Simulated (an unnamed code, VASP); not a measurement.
# GaP in VASP and in the unnamed code

```
Ga P
1.0
     2.75256    2.75256    0.00000
    -2.75256    2.75256    0.00000
     0.05839    0.05839    5.50512
Ga P
2 2
Direct
  0.00000 0.00000 0.00000
  0.50000 0.50000 0.50000
  0.50000 0.00000 0.75000
  0.00000 0.50000 0.25000
```

Change from the starting cell: shear of c along a, cell held, atoms relaxed: +1.5 %.

Alike in both runs: task relaxation of the atoms; functional PBE; k mesh 8 × 8 × 6; occupations gaussian, width 0.02 eV; no spin polarisation.

|  | VASP | unnamed code |
| --- | --- | --- |
| version | VASP 6.6.1 | unnamed code |
| potentials or method | VASP PAW PBE potentials, release 64 (Ga_d, P), cutoff 450 eV | scalar-relativistic, plane waves, PAW |
| valence electrons in the cell | 36 | 36 |

The unnamed code gave:

* gap on the k mesh at the Fermi level, each at its own relaxed structure (eV): 1.43

Q: What did VASP give for the same quantities?

A: gap on the k mesh at the Fermi level, each at its own relaxed structure (eV): 1.42.

The unnamed code's warnings: stress scf threshold loose.

Time and hardware:

- unnamed code: 58 s of wall time on 1 thread of an Arm Neoverse V2, started by `dft run input.yaml --threads 1 --pin off --max-ram 2560MiB --backend cpu --events-out ev --progress --plain --runs-dir out`.

Each time is that of a single run on a shared host, so it is rough. The unnamed code's time covers its whole relaxation, of 3 steps. The unnamed code was a development build.
